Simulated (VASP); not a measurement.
# Co (P6_3/mmc) in VASP: notebook

Runs on Co. Level: LDA. Tasks: single point.

All numbers are computed with VASP 6.6.1; they aren't measurements. Logs are shortened: lines on timing, memory, paths and dates and some standing lists are left out, and cuts for length are marked.

## Step 1: The cell of the first run

Symmetry: P6_3/mmc, No. 194, hexagonal system. Conventional cell: a = 2.429 Å, b = 2.429 Å, c = 3.918 Å, α = 90.00°, β = 90.00°, γ = 120.00°. Co (site symmetry -6m2) has 12 Co at 2.41 to 2.43 Å within 3.2 Å.

## Step 2: Single point, LDA

Contents of INCAR:

```
PREC = Accurate
ENCUT = 520
EDIFF = 1E-6
ISMEAR = 0
SIGMA = 0.05
LREAL = False
LASPH = True
NELM = 60
ALGO = Normal
ISIF = 2
LWAVE = False
LCHARG = False
GGA = CA
NBANDS = 16
```

Contents of KPOINTS:

```
regular mesh
0
Gamma
  20 20 12
```

Contents of POSCAR:

```
Co
1.0
    2.4294441922      0.0000000000      0.0000000000
   -1.2147220961      2.1039603875      0.0000000000
    0.0000000000      0.0000000000      3.9179299248
Co
2
Direct
    0.3333333333      0.6666666667      0.7500000000
    0.6666666667      0.3333333333      0.2500000000
```

Potentials or basis: VASP PAW LDA potentials, release 64 (Co).

Started as:

```console
cat potpaw_LDA.64/Co/POTCAR > POTCAR
mpirun -np 1 vasp_std > vasp.out
```

OUTCAR:

```text
PREC = Accurate
   ENCUT = 520
   EDIFF = 1E-6
   ISMEAR = 0
   LREAL = False
   LASPH = True
   NELM = 60
   ISIF = 2
   GGA = CA

 ion  position               nearest neighbor table
   1  0.333  0.667  0.750-   2 2.41   2 2.41   2 2.41   2 2.41   2 2.41   2 2.41
   2  0.667  0.333  0.250-   1 2.41   1 2.41   1 2.41   1 2.41   1 2.41   1 2.41

  LATTYP: Found a hexagonal cell.
 ALAT       =     2.4294441922
 C/A-ratio  =     1.6126857070

  Lattice vectors:

 A1 = (   2.4294441922,   0.0000000000,   0.0000000000)
 A2 = (  -1.2147220961,   2.1039603875,   0.0000000000)
 A3 = (   0.0000000000,   0.0000000000,   3.9179299248)

Analysis of symmetry for initial positions (statically):
=====================================================================
 Subroutine PRICEL returns:
 Original cell was already a primitive cell.

 Routine SETGRP: Setting up the symmetry group for a
 hexagonal supercell.

 Subroutine GETGRP returns: Found 24 space group operations
 (whereof 12 operations were pure point group operations)
 out of a pool of 24 trial point group operations.

The static configuration has the point symmetry D_3d.
 The point group associated with its full space group is D_6h.

Analysis of symmetry for dynamics (positions and initial velocities):
=====================================================================
 Subroutine PRICEL returns:
 Original cell was already a primitive cell.

 Routine SETGRP: Setting up the symmetry group for a
 hexagonal supercell.

 Subroutine GETGRP returns: Found 24 space group operations
 (whereof 12 operations were pure point group operations)
 out of a pool of 24 trial point group operations.

The dynamic configuration has the point symmetry D_3d.
 The point group associated with its full space group is D_6h.

 Subroutine INISYM returns: Found 24 space group operations
 (whereof 12 operations are pure point group operations),
 and found     1 'primitive' translations

----------------------------------------------------------------------------------------

                                     Primitive cell

  volume of cell :      20.0263

  direct lattice vectors                    reciprocal lattice vectors
     2.429444192  0.000000000  0.000000000     0.411616782  0.237647060  0.000000000
    -1.214722096  2.103960387  0.000000000     0.000000000  0.475294120  0.000000000
     0.000000000  0.000000000  3.917929925     0.000000000  0.000000000  0.255236826

  length of vectors
     2.429444192  2.429444192  3.917929925     0.475294120  0.475294120  0.255236826

  position of ions in fractional coordinates (direct lattice)
     0.333333333  0.666666667  0.750000000
     0.666666667  0.333333333  0.250000000

  ion indices of the primitive-cell ions
   primitive index   ion index
                 1           1
                 2           2

----------------------------------------------------------------------------------------

 KPOINTS: regular mesh

Automatic generation of k-mesh.
 Grid dimensions read from file:
 generate k-points for:   20   20   12

 Generating k-lattice:

  Cartesian coordinates                     Fractional coordinates (reciprocal lattice)
     0.020580839  0.011882353  0.000000000     0.050000000  0.000000000  0.000000000
     0.000000000  0.023764706  0.000000000     0.000000000  0.050000000  0.000000000
     0.000000000  0.000000000  0.021269736     0.000000000  0.000000000  0.083333333

  Length of vectors
     0.023764706  0.023764706  0.021269736

  Shift w.r.t. Gamma in fractional coordinates (k-lattice)
     0.000000000  0.000000000  0.000000000

 Subroutine IBZKPT returns following result:
 ===========================================

 Found    308 irreducible k-points:

 Following reciprocal coordinates:
            Coordinates               Weight
  0.000000  0.000000  0.000000      1.000000
  0.050000  0.000000  0.000000      6.000000
  0.100000  0.000000  0.000000      6.000000
  0.150000 -0.000000  0.000000      6.000000
  0.200000  0.000000  0.000000      6.000000
  0.250000 -0.000000  0.000000      6.000000
[... 16 lines left out ...]
  0.200000  0.100000  0.000000     12.000000
  0.250000  0.100000  0.000000     12.000000
 [... further k-points ...]
   k-points           NKPTS =    308   k-points in BZ     NKDIM =    308   number of bands    NBANDS=     16
   number of dos      NEDOS =    301   number of ions     NIONS =      2
   total plane-waves  NPLWV =   9720
   dimension x,y,z NGX =    18 NGY =   18 NGZ =   30
   dimension x,y,z NGXF=    36 NGYF=   36 NGZF=   60
   ions per type =               2
   NGX,Y,Z   is equivalent  to a cutoff of  12.32, 12.32, 12.73 a.u.
   NGXF,Y,Z  is equivalent  to a cutoff of  24.63, 24.63, 25.46 a.u.
 SYSTEM =  unknown system
   PREC   = accura    normal or accurate (medium, high low for compatibility)
   ISTART =      0    job   : 0-new  1-cont  2-samecut
   ICHARG =      2    charge: 1-file 2-atom 10-const
   ISPIN  =      1    spin polarized calculation?
   LNONCOLLINEAR =      F non collinear calculations
   LSORBIT =      F    spin-orbit coupling
   LASPH  =      T    aspherical Exc in radial PAW
   ENCUT  =  520.0 eV  38.22 Ry    6.18 a.u.   4.52  4.52  7.28*2*pi/ulx,y,z
   NELM   =     60;   NELMIN=  2; NELMDL= -5     # of ELM steps
   EDIFF  = 0.1E-05   stopping-criterion for ELM
   LREAL  =      F    real-space projection
   EDIFFG = 0.1E-04   stopping-criterion for IOM
   NSW    =      0    number of steps for IOM
   IBRION =     -1    ionic relax: 0-MD 1-quasi-New 2-CG
   NFREE  =      0    steps in history (QN), initial steepest desc. (CG)
   ISIF   =      2    stress and relaxation
   ISYM   =      2    0-nonsym 1-usesym 2-fastsym
   POTIM  = 0.5000    time-step for ionic-motion
   TEBEG  =    0.0;   TEEND  =   0.0 temperature during run
   PSTRESS=    0.0 pullay stress
   NELECT =      18.0000    total number of electrons
   NUPDOWN=      -1.0000    fix difference up-down
   EMIN   =  10.00;   EMAX   =-10.00  energy-range for DOS
   EFERMI =   0.00;   METHOD = LEGACY
   ISMEAR =     0;   SIGMA  =   0.05  broadening in eV -4-tet -1-fermi 0-gaus
   EFERMI_NEDOS =   21; number of points for ismear=-14 and -15
   IALGO  =     38    algorithm
   IMIX   =      4    mixing-type and parameters
     AMIX     =   0.40;   BMIX     =  1.00
     AMIX_MAG =   1.60;   BMIX_MAG =  1.00
  volume/ion in A,a.u.               =      10.01        67.57
  Fermi-wavevector in a.u.,A,eV,Ry     =   1.579909  2.985594 33.961652  2.496111
  Thomas-Fermi vector in A             =   2.680216
   LORBIT       =      0    0 simple, 1 ext, 2 COOP (PROOUT), +10 PAW based schemes
   GGA     = CA    functional components
   LHFCALC =     F    Hartree Fock is set to
   AEXX    =    0.0000 exact exchange contribution
   IVDW    =     0    specifies the selected vdW correction
   LEPSILON=     F    determine dielectric tensor
   LRPA    =     F    only Hartree local field effects (RPA)
 non-spin polarized calculation
 Gauss-broadening in eV      SIGMA  =   0.05
  energy-cutoff  :      520.00
  volume of cell :       20.03
 maximum number of plane-waves:       557
   NGX =  9   NGY =  9   NGZ = 15

 number of electron      17.9999991 magnetization

 Free energy of the ion-electron system (eV)
  ---------------------------------------------------
  ext. energy  EPLUGINS =         0.00000000
  ---------------------------------------------------
  free energy    TOTEN  =       -16.04635242 eV

  energy without entropy =      -16.04022129  energy(sigma->0) =      -16.04328685

 E-fermi :  11.1351     XC(G=0): -14.2311

 val. band max:       11.1350825794   @ k =   0.1500  -0.0000   0.3333
 cond. band min:      11.1355020412   @ k =   0.3000   0.0500   0.5000
 fundamental gap:      0.0004194618
 Fermi energy:        11.1351399252

 k-point     1 :       0.0000    0.0000    0.0000
  band No.  band energies     occupation
      1       1.8017      2.00000
      2       6.0231      2.00000
      3       9.0938      2.00000
      4       9.1299      2.00000
      5       9.1299      2.00000
      6       9.5155      2.00000
[... 8 lines left out ...]
     15      37.1274      0.00000
     16      37.1815      0.00000

 k-point     2 :       0.0500    0.0000    0.0000
  band No.  band energies     occupation
      1       1.8953      2.00000
      2       6.0843      2.00000
      3       8.9556      2.00000
      4       9.1783      2.00000
      5       9.2518      2.00000
      6       9.4893      2.00000
[... 8 lines left out ...]
     15      35.4403      0.00000
     16      35.9945      0.00000

 k-point     3 :       0.1000    0.0000    0.0000
  band No.  band energies     occupation
      1       2.1727      2.00000
      2       6.2579      2.00000
      3       8.7703      2.00000
      4       9.3205      2.00000
      5       9.3586      2.00000
      6       9.4569      2.00000
[... 8 lines left out ...]
     15      34.4096      0.00000
     16      34.4146      0.00000

 k-point     4 :       0.1500   -0.0000    0.0000
  band No.  band energies     occupation
      1       2.6226      2.00000
      2       6.5116      2.00000
      3       8.5618      2.00000
      4       8.9042      2.00000
      5       9.2761      2.00000
      6       9.5480      2.00000
[... 8 lines left out ...]
     15      32.8879      0.00000
     16      33.8718      0.00000
[... 324 lines left out ...]
 k-point    22 :       0.1500    0.1000    0.0000
  band No.  band energies     occupation
      1       3.4774      2.00000
      2       6.9156      2.00000
      3       8.2182      2.00000
      4       8.2220      2.00000
      5       9.1781      2.00000
      6       9.2875      2.00000
[... 8 lines left out ...]
     15      28.5549      0.00000
     16      34.1935      0.00000

 k-point    23 :       0.2000    0.1000    0.0000
  band No.  band energies     occupation
      1       4.1822      2.00000
      2       7.1045      2.00000
      3       7.8200      2.00000
      4       8.0608      2.00000
      5       9.1361      2.00000
      6       9.1363      2.00000
[... 8 lines left out ...]
     15      27.5284      0.00000
     16      32.3322      0.00000

 k-point    24 :       0.2500    0.1000    0.0000
  band No.  band energies     occupation
      1       4.9407      2.00000
      2       7.1223      2.00000
      3       7.4829      2.00000
      4       8.0316      2.00000
      5       9.0137      2.00000
      6       9.1821      2.00000
[... 8 lines left out ...]
     15      26.6242      0.00000
     16      30.5079      0.00000

 [... further k-points ...]

------------------------ aborting loop because EDIFF is reached ----------------------------------------

  FORCE on cell =-STRESS in cart. coord.  units (eV):
  Direction    XX          YY          ZZ          XY          YZ          ZX
  --------------------------------------------------------------------------------------
  -------------------------------------------------------------------------------------
  Total       -1.5507528     -1.5507528     -1.5828273      0.0000000      0.0000000      0.0000000
  in kB     -124.0657778   -124.0657778   -126.6318533      0.0000000      0.0000000      0.0000000
  external PRESSURE =    -124.9211363 kB  Pullay stress =       0.0000000 kB

 VOLUME and BASIS-vectors are now :
 -----------------------------------------------------------------------------
  energy-cutoff  :      520.00
  volume of cell :       20.03
      direct lattice vectors                 reciprocal lattice vectors
     2.429444192  0.000000000  0.000000000     0.411616782  0.237647060  0.000000000
    -1.214722096  2.103960387  0.000000000     0.000000000  0.475294120  0.000000000
     0.000000000  0.000000000  3.917929925     0.000000000  0.000000000  0.255236826

 POSITION                                       TOTAL-FORCE (eV/Angst)
 -----------------------------------------------------------------------------------
     -0.00000      1.40264      2.93845         0.000000     -0.000000      0.000000
      1.21472      0.70132      0.97948        -0.000000      0.000000      0.000000
 -----------------------------------------------------------------------------------
    total drift:                               -0.000000      0.000000     -0.000000

  FREE ENERGIE OF THE ION-ELECTRON SYSTEM (eV)
  ---------------------------------------------------
  free  energy   TOTEN  =       -16.0463524220 eV

  energy  without entropy=      -16.0402212856  energy(sigma->0) =      -16.04328685
```

It took 38 s on 1 thread of Intel Xeon 6975P-C (Granite Rapids), shared host; peak memory 0.18 GiB.

What came out:

| Property | Result |
| --- | --- |
| Free energy | -16.0464 eV |
| Pressure | -12.5 GPa |
| Band gap on the k mesh | zero (bands 9 and 10 overlap by 1.63 eV) |

Caveat: the cell stands under tension; the run has no spin polarisation. Spin polarisation is off, so any magnetic state and its effect on volume and gap are missing.

(Part 1 of 2 ends here.)
